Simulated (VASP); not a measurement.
# BaZrO3 (Pm-3m) in VASP: single point with LDA

Aim: the single point of BaZrO3 with LDA.

Everything below comes from runs of VASP 6.6.1. Logs are shortened: lines on timing, memory, paths and dates and some standing lists are left out, and cuts for length are marked.

## 1. The cell of the first run

It takes space group Pm-3m (No. 221, cubic). Conventional cell: a = 4.181 Å, b = 4.181 Å, c = 4.181 Å, α = 90.00°, β = 90.00°, γ = 90.00°. Within 3.9 Å of Ba (site symmetry m-3m) lie 12 O at 2.96 Å and 8 Zr at 3.62 Å. Zr (site symmetry m-3m) has 6 O at 2.09 Å within 2.8 Å. O (site symmetry 4/mmm) has 2 Zr at 2.09 Å within 2.8 Å.

## 2. Single point, LDA

INCAR

```
PREC = Accurate ; ENCUT = 600
EDIFF = 1E-6 ; ISMEAR = -1
SIGMA = 0.05 ; LREAL = False
LASPH = True ; NELM = 120
ALGO = Normal ; ISIF = 2
LWAVE = False ; LCHARG = False
NBANDS = 28 ; GGA_COMPAT = False
```

KPOINTS

```
Automatic mesh
0
Gamma
  6 6 6
```

POSCAR

```
BaZrO3
1.0
    4.1809800000      0.0000000000      0.0000000000
    0.0000000000      4.1809800000      0.0000000000
    0.0000000000      0.0000000000      4.1809800000
Ba Zr O
1 1 3
Direct
    0.0000000000      0.0000000000      0.0000000000
    0.5000000000      0.5000000000      0.5000000000
    0.5000000000      0.5000000000      0.0000000000
    0.0000000000      0.5000000000      0.5000000000
    0.5000000000      0.0000000000      0.5000000000
```

Potentials or basis: VASP PAW LDA potentials, release 64 (Ba_sv, Zr_sv, O).

The run is started by

```bash
cat potpaw_LDA.64/Ba_sv/POTCAR potpaw_LDA.64/Zr_sv/POTCAR potpaw_LDA.64/O/POTCAR > POTCAR
mpirun -np 1 vasp_std > vasp.out
```

OUTCAR:

```text
PREC = Accurate
   ENCUT = 600
   EDIFF = 1E-6
   ISMEAR = -1
   LREAL = False
   LASPH = True
   NELM = 120
   ISIF = 2

 ion  position               nearest neighbor table
   1  0.000  0.000  0.000-   3 2.96   4 2.96   5 2.96   4 2.96   5 2.96   3 2.96   4 2.96   4 2.96
                             3 2.96   5 2.96   5 2.96   3 2.96   2 3.62   2 3.62   2 3.62   2 3.62
   2  0.500  0.500  0.500-   3 2.09   4 2.09   5 2.09   3 2.09   5 2.09   4 2.09   1 3.62   1 3.62
                             1 3.62   1 3.62   1 3.62   1 3.62   1 3.62   1 3.62
   3  0.500  0.500  0.000-   2 2.09   2 2.09   1 2.96   1 2.96   1 2.96   1 2.96
   4  0.000  0.500  0.500-   2 2.09   2 2.09   1 2.96   1 2.96   1 2.96   1 2.96
   5  0.500  0.000  0.500-   2 2.09   2 2.09   1 2.96   1 2.96   1 2.96   1 2.96

  LATTYP: Found a simple cubic cell.
 ALAT       =     4.1809800000

  Lattice vectors:

 A1 = (   4.1809800000,   0.0000000000,   0.0000000000)
 A2 = (   0.0000000000,   4.1809800000,   0.0000000000)
 A3 = (   0.0000000000,   0.0000000000,   4.1809800000)

Analysis of symmetry for initial positions (statically):
=====================================================================
 Subroutine PRICEL returns:
 Original cell was already a primitive cell.

 Routine SETGRP: Setting up the symmetry group for a
 simple cubic supercell.

 Subroutine GETGRP returns: Found 48 space group operations
 (whereof 48 operations were pure point group operations)
 out of a pool of 48 trial point group operations.

The static configuration has the point symmetry O_h .

Analysis of symmetry for dynamics (positions and initial velocities):
=====================================================================
 Subroutine PRICEL returns:
 Original cell was already a primitive cell.

 Routine SETGRP: Setting up the symmetry group for a
 simple cubic supercell.

 Subroutine GETGRP returns: Found 48 space group operations
 (whereof 48 operations were pure point group operations)
 out of a pool of 48 trial point group operations.

The dynamic configuration has the point symmetry O_h .

 Subroutine INISYM returns: Found 48 space group operations
 (whereof 48 operations are pure point group operations),
 and found     1 'primitive' translations

----------------------------------------------------------------------------------------

                                     Primitive cell

  volume of cell :      73.0860

  direct lattice vectors                    reciprocal lattice vectors
     4.180980000  0.000000000  0.000000000     0.239178374  0.000000000  0.000000000
     0.000000000  4.180980000  0.000000000     0.000000000  0.239178374  0.000000000
     0.000000000  0.000000000  4.180980000     0.000000000  0.000000000  0.239178374

  length of vectors
     4.180980000  4.180980000  4.180980000     0.239178374  0.239178374  0.239178374

  position of ions in fractional coordinates (direct lattice)
     0.000000000  0.000000000  0.000000000
     0.500000000  0.500000000  0.500000000
     0.500000000  0.500000000  0.000000000
     0.000000000  0.500000000  0.500000000
     0.500000000  0.000000000  0.500000000

  ion indices of the primitive-cell ions
   primitive index   ion index
                 1           1
                 2           2
                 3           3
                 4           4
                 5           5

----------------------------------------------------------------------------------------

 KPOINTS: Automatic mesh

Automatic generation of k-mesh.
 Grid dimensions read from file:
 generate k-points for:    6    6    6

 Generating k-lattice:

  Cartesian coordinates                     Fractional coordinates (reciprocal lattice)
     0.039863062  0.000000000  0.000000000     0.166666667  0.000000000  0.000000000
     0.000000000  0.039863062  0.000000000     0.000000000  0.166666667  0.000000000
     0.000000000  0.000000000  0.039863062     0.000000000  0.000000000  0.166666667

  Length of vectors
     0.039863062  0.039863062  0.039863062

  Shift w.r.t. Gamma in fractional coordinates (k-lattice)
     0.000000000  0.000000000  0.000000000

 Subroutine IBZKPT returns following result:
 ===========================================

 Found     20 irreducible k-points:

 Following reciprocal coordinates:
            Coordinates               Weight
  0.000000  0.000000  0.000000      1.000000
  0.166667  0.000000  0.000000      6.000000
  0.333333  0.000000  0.000000      6.000000
  0.500000  0.000000  0.000000      3.000000
  0.166667  0.166667  0.000000     12.000000
  0.333333  0.166667  0.000000     24.000000
[... 12 lines left out ...]
  0.500000  0.500000  0.333333      6.000000
  0.500000  0.500000  0.500000      1.000000
   k-points           NKPTS =     20   k-points in BZ     NKDIM =     20   number of bands    NBANDS=     28
   number of dos      NEDOS =    301   number of ions     NIONS =      5
   total plane-waves  NPLWV =  46656
   dimension x,y,z NGX =    36 NGY =   36 NGZ =   36
   dimension x,y,z NGXF=    72 NGYF=   72 NGZF=   72
   ions per type =               1   1   3
   NGX,Y,Z   is equivalent  to a cutoff of  14.31, 14.31, 14.31 a.u.
   NGXF,Y,Z  is equivalent  to a cutoff of  28.63, 28.63, 28.63 a.u.
 SYSTEM =  unknown system
   PREC   = accura    normal or accurate (medium, high low for compatibility)
   ISTART =      0    job   : 0-new  1-cont  2-samecut
   ICHARG =      2    charge: 1-file 2-atom 10-const
   ISPIN  =      1    spin polarized calculation?
   LNONCOLLINEAR =      F non collinear calculations
   LSORBIT =      F    spin-orbit coupling
   LASPH  =      T    aspherical Exc in radial PAW
   ENCUT  =  600.0 eV  44.10 Ry    6.64 a.u.   8.35  8.35  8.35*2*pi/ulx,y,z
   NELM   =    120;   NELMIN=  2; NELMDL= -5     # of ELM steps
   EDIFF  = 0.1E-05   stopping-criterion for ELM
   LREAL  =      F    real-space projection
   EDIFFG = 0.1E-04   stopping-criterion for IOM
   NSW    =      0    number of steps for IOM
   IBRION =     -1    ionic relax: 0-MD 1-quasi-New 2-CG
   NFREE  =      0    steps in history (QN), initial steepest desc. (CG)
   ISIF   =      2    stress and relaxation
   ISYM   =      2    0-nonsym 1-usesym 2-fastsym
   POTIM  = 0.5000    time-step for ionic-motion
   TEBEG  =    0.0;   TEEND  =   0.0 temperature during run
   PSTRESS=    0.0 pullay stress
   NELECT =      40.0000    total number of electrons
   NUPDOWN=      -1.0000    fix difference up-down
   EMIN   =  10.00;   EMAX   =-10.00  energy-range for DOS
   EFERMI =   0.00;   METHOD = LEGACY
   ISMEAR =    -1;   SIGMA  =   0.05  broadening in eV -4-tet -1-fermi 0-gaus
   EFERMI_NEDOS =   21; number of points for ismear=-14 and -15
   IALGO  =     38    algorithm
   IMIX   =      4    mixing-type and parameters
     AMIX     =   0.40;   BMIX     =  1.00
     AMIX_MAG =   1.60;   BMIX_MAG =  1.00
  volume/ion in A,a.u.               =      14.62        98.64
  Fermi-wavevector in a.u.,A,eV,Ry     =   1.339111  2.530554 24.398234  1.793220
  Thomas-Fermi vector in A             =   2.467529
   LORBIT       =      0    0 simple, 1 ext, 2 COOP (PROOUT), +10 PAW based schemes
   GGA     = CA    functional components
   LHFCALC =     F    Hartree Fock is set to
   AEXX    =    0.0000 exact exchange contribution
   IVDW    =     0    specifies the selected vdW correction
   LEPSILON=     F    determine dielectric tensor
   LRPA    =     F    only Hartree local field effects (RPA)
 non-spin polarized calculation
  energy-cutoff  :      600.00
  volume of cell :       73.09
 maximum number of plane-waves:      2469
 NGX is ok and might be reduce to    36
   NGX = 17   NGY = 17   NGZ = 17

 number of electron      40.0000005 magnetization

 Free energy of the ion-electron system (eV)
  ---------------------------------------------------
  ext. energy  EPLUGINS =         0.00000000
  ---------------------------------------------------
  free energy    TOTEN  =       -45.74012779 eV

  energy without entropy =      -45.74012779  energy(sigma->0) =      -45.74012779

 E-fermi :   4.6153     XC(G=0): -11.2744

 val. band max:        3.5222445168   @ k =   0.5000   0.5000   0.5000
 cond. band min:       6.6079382562   @ k =   0.0000   0.0000   0.0000
 fundamental gap:      3.0856937394
 Fermi energy:         4.6152800413

 k-point     1 :       0.0000    0.0000    0.0000
  band No.  band energies     occupation
      1     -43.0920      2.00000
      2     -21.5883      2.00000
      3     -21.4409      2.00000
      4     -21.4409      2.00000
      5     -21.4409      2.00000
      6     -12.5474      2.00000
[... 20 lines left out ...]
     27      11.0972      0.00000
     28      11.0972      0.00000

 k-point     2 :       0.1667    0.0000    0.0000
  band No.  band energies     occupation
      1     -43.0911      2.00000
      2     -21.6695      2.00000
      3     -21.4390      2.00000
      4     -21.4390      2.00000
      5     -21.4089      2.00000
      6     -12.5596      2.00000
[... 20 lines left out ...]
     27      11.0988      0.00000
     28      11.7449      0.00000

 k-point     3 :       0.3333    0.0000    0.0000
  band No.  band energies     occupation
      1     -43.0893      2.00000
      2     -21.8045      2.00000
      3     -21.4352      2.00000
      4     -21.4352      2.00000
      5     -21.3667      2.00000
      6     -12.6799      2.00000
[... 20 lines left out ...]
     27      11.1184      0.00000
     28      11.3124      0.00000

 k-point     4 :       0.5000    0.0000    0.0000
  band No.  band energies     occupation
      1     -43.0884      2.00000
      2     -21.8664      2.00000
      3     -21.4332      2.00000
      4     -21.4332      2.00000
      5     -21.3486      2.00000
      6     -12.7470      2.00000
[... 20 lines left out ...]
     27      11.0852      0.00000
     28      12.0622      0.00000

 k-point     5 :       0.1667    0.1667    0.0000
  band No.  band energies     occupation
      1     -43.0902      2.00000
      2     -21.6880      2.00000
      3     -21.5059      2.00000
      4     -21.4371      2.00000
      5     -21.3735      2.00000
      6     -12.5088      2.00000
[... 20 lines left out ...]
     27      11.5255      0.00000
     28      11.6655      0.00000

 k-point     6 :       0.3333    0.1667    0.0000
  band No.  band energies     occupation
      1     -43.0884      2.00000
      2     -21.7779      2.00000
      3     -21.5167      2.00000
      4     -21.4334      2.00000
      5     -21.3672      2.00000
      6     -12.5592      2.00000
[... 339 lines left out ...]
      5     -21.4318      2.00000
      6     -11.7386      2.00000
[... 20 lines left out ...]
     27      11.8129      0.00000
     28      11.8129      0.00000

 k-point    18 :       0.5000    0.3333    0.3333
  band No.  band energies     occupation
      1     -43.0831      2.00000
      2     -21.7015      2.00000
      3     -21.6231      2.00000
      4     -21.6209      2.00000
      5     -21.4510      2.00000
      6     -11.6736      2.00000
[... 20 lines left out ...]
     27      11.7860      0.00000
     28      12.5108      0.00000

 k-point    19 :       0.5000    0.5000    0.3333
  band No.  band energies     occupation
      1     -43.0822      2.00000
      2     -21.6831      2.00000
      3     -21.6831      2.00000
      4     -21.6196      2.00000
      5     -21.4576      2.00000
      6     -11.5653      2.00000
[... 20 lines left out ...]
     27      12.0613      0.00000
     28      12.8736      0.00000

 k-point    20 :       0.5000    0.5000    0.5000
  band No.  band energies     occupation
      1     -43.0813      2.00000
      2     -21.6805      2.00000
      3     -21.6805      2.00000
      4     -21.6805      2.00000
      5     -21.4478      2.00000
      6     -11.2638      2.00000
[... 20 lines left out ...]
     27      12.7464      0.00000
     28      12.7464      0.00000

------------------------ aborting loop because EDIFF is reached ----------------------------------------

  FORCE on cell =-STRESS in cart. coord.  units (eV):
  Direction    XX          YY          ZZ          XY          YZ          ZX
  --------------------------------------------------------------------------------------
  -------------------------------------------------------------------------------------
  Total       -1.2807115     -1.2807115     -1.2807115      0.0000000      0.0000000      0.0000000
  in kB      -28.0755076    -28.0755076    -28.0755076      0.0000000      0.0000000      0.0000000
  external PRESSURE =     -28.0755076 kB  Pullay stress =       0.0000000 kB

 VOLUME and BASIS-vectors are now :
 -----------------------------------------------------------------------------
  energy-cutoff  :      600.00
  volume of cell :       73.09
      direct lattice vectors                 reciprocal lattice vectors
     4.180980000  0.000000000  0.000000000     0.239178374  0.000000000  0.000000000
     0.000000000  4.180980000  0.000000000     0.000000000  0.239178374  0.000000000
     0.000000000  0.000000000  4.180980000     0.000000000  0.000000000  0.239178374

 POSITION                                       TOTAL-FORCE (eV/Angst)
 -----------------------------------------------------------------------------------
      0.00000      0.00000      0.00000         0.000000      0.000000      0.000000
      2.09049      2.09049      2.09049         0.000000      0.000000      0.000000
      2.09049      2.09049      0.00000         0.000000      0.000000      0.000000
      0.00000      2.09049      2.09049         0.000000      0.000000      0.000000
      2.09049      0.00000      2.09049         0.000000      0.000000      0.000000
 -----------------------------------------------------------------------------------
    total drift:                                0.000000      0.000000      0.000000

  FREE ENERGIE OF THE ION-ELECTRON SYSTEM (eV)
  ---------------------------------------------------
  free  energy   TOTEN  =       -45.7401277927 eV

  energy  without entropy=      -45.7401277927  energy(sigma->0) =      -45.74012779
```

It took 44 s on 1 thread of Intel Xeon 8481C, shared host; peak memory 0.2 GiB.

Results:

```
Free energy            : -45.7401 eV
Pressure               : -2.8 GPa
Band gap on the k mesh : 3.09 eV (least direct gap 3.30 eV)
```

Levels at points of the mesh, in eV from the valence-band top:
```
           k point  band 16  band 17  band 18  band 19  band 20  band 21  band 22  band 23  band 24  band 25
(0.00, 0.00, 0.00)    -1.02    -1.02    -0.21    -0.21    -0.21     3.09     3.09     3.09     4.52     4.52
(0.50, 0.00, 0.00)    -1.77    -1.77    -1.75    -0.44    -0.44     3.55     5.71     5.71     6.36     6.62
(0.50, 0.50, 0.00)    -2.48    -0.93    -0.93    -0.77    -0.08     5.67     5.67     6.44     6.52     7.70
(0.50, 0.50, 0.50)    -2.56    -2.56     0.00     0.00     0.00     5.94     5.94     5.94     7.03     7.03
```

Caveat: spin-orbit coupling is left out, which moves the levels of the heavy elements.
